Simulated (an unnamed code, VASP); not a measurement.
**Two plane-wave programs on HfO2**

```xyz
6
Lattice="4.8382 0.0000 0.0000 0.0000 4.8382 0.0000 0.0000 0.0000 3.2203" Properties=species:S:1:pos:R:3 pbc="T T T"
Hf    0.0043   -0.0026    0.0000
Hf    2.4271    2.4263    1.6102
O     0.9431    3.9740    1.6102
O     1.4075    1.3715    0.0000
O     3.2936    3.2576    0.0000
O     3.8951    1.0219    1.6102
```

Change from the starting cell: mode 13 (463.3 1/cm) frozen in, largest displacement +0.125 Å.

Alike in both runs: task single point; functional r2SCAN; k mesh 6 × 6 × 8; occupations gaussian, width 0.05 eV; no spin polarisation.

```csv
,VASP,unnamed code
version,VASP 6.6.1,unnamed code
potentials or method,"VASP PAW PBE potentials, release 64 (Hf_pv, O)","scalar-relativistic, plane waves, PAW"
plane-wave cutoff (eV),520,500
valence electrons in the cell,44,76
```

|  | VASP | unnamed code | unnamed code less VASP |
| --- | --- | --- | --- |
| gap on the k mesh at the Fermi level (eV) | 4.56 | 4.62 | +0.057 |
| least direct gap on the mesh (eV) | 4.56 | 4.62 | +0.057 |
| pressure (GPa) | -0.6 | 2.4 | +3.07 |
| traceless stress, the component that is largest in VASP (GPa) | 1.28 | 1.23 | -0.041 |
| rms of the force components (eV/Å) | 0.760 | 0.773 | +0.0131 |

VASP's potentials were made for PBE, not for r2SCAN. Atom by atom the forces differ by 0.038 eV/Å (rms over components). With one functional, cell and mesh, what is left measures potentials, basis and numerics. VASP's potentials hold 44 valence electrons a cell and the unnamed code's 76, so a difference there can come from the potentials and not from the codes.

Neither program's run includes spin-orbit coupling.

Cost of the runs:

- unnamed code: 44 s of wall time on 2 threads of an Arm Neoverse V2, started by `dft run input.yaml --threads 2 --pin off --max-ram 5120MiB --backend cpu --events-out ev --progress --plain --runs-dir out`.

Each run was timed once on a shared host, so it is rough. A time includes anything else that the run computed. The unnamed code was a development build. These times show the scale of the cost.
